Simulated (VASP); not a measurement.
Input of a VASP 6.6.1 run:

The input INCAR:

```
  PREC = Accurate
  ENCUT = 400
  EDIFF = 1E-6
  ISMEAR = 0
  SIGMA = 0.02
  LREAL = F
  LASPH = T
  NELM = 120
  ALGO = Normal
  ISIF = 2
  LWAVE = F
  LCHARG = F
  LDIPOL = T
  IDIPOL = 3
  DIPOL = 0.5 0.5 0.500
  GGA = PE
  IVDW = 12
  NBANDS = 19
  GGA_COMPAT = F
  NELMDL = -8
```

File KPOINTS:

```
regular mesh
0
Gamma
  9 9 1
```

The input POSCAR:

```
ZrS2
1.0
    3.7100000000      0.0000000000      0.0000000000
   -1.8550000000      3.2129542480      0.0000000000
    0.0000000000      0.0000000000     32.0000000000
Zr S
1 2
Direct
    0.0000000000      0.0000000000      0.5000000000
    0.3333333333      0.6666666667      0.5426250000
    0.6666666667      0.3333333333      0.4573750000
```

Potentials or basis: VASP PAW PBE potentials, release 64 (Zr_sv, S).

The run is started by

```sh
$ cat potpaw_PBE.64/Zr_sv/POTCAR potpaw_PBE.64/S/POTCAR > POTCAR
$ mpirun -np 1 vasp_std > vasp.out
```

Task: What does it give for the dispersion energy per atom?

Result: -0.241 eV.

Task: What does it give for the band gap on the k mesh?

Result: 1.51 eV (least direct gap 1.72 eV).

Forces in eV/Å, atoms in the order of the input:
```
Zr   0.000  0.000  0.000
S    0.000  0.000  0.736
S    0.000  0.000 -0.736
```

Run time: the PBE+D3(BJ) single point behind this (3 atoms in its input) took 2.5 min on one MPI rank of Intel Xeon Platinum 8488C (Sapphire Rapids). The host was shared with other jobs.
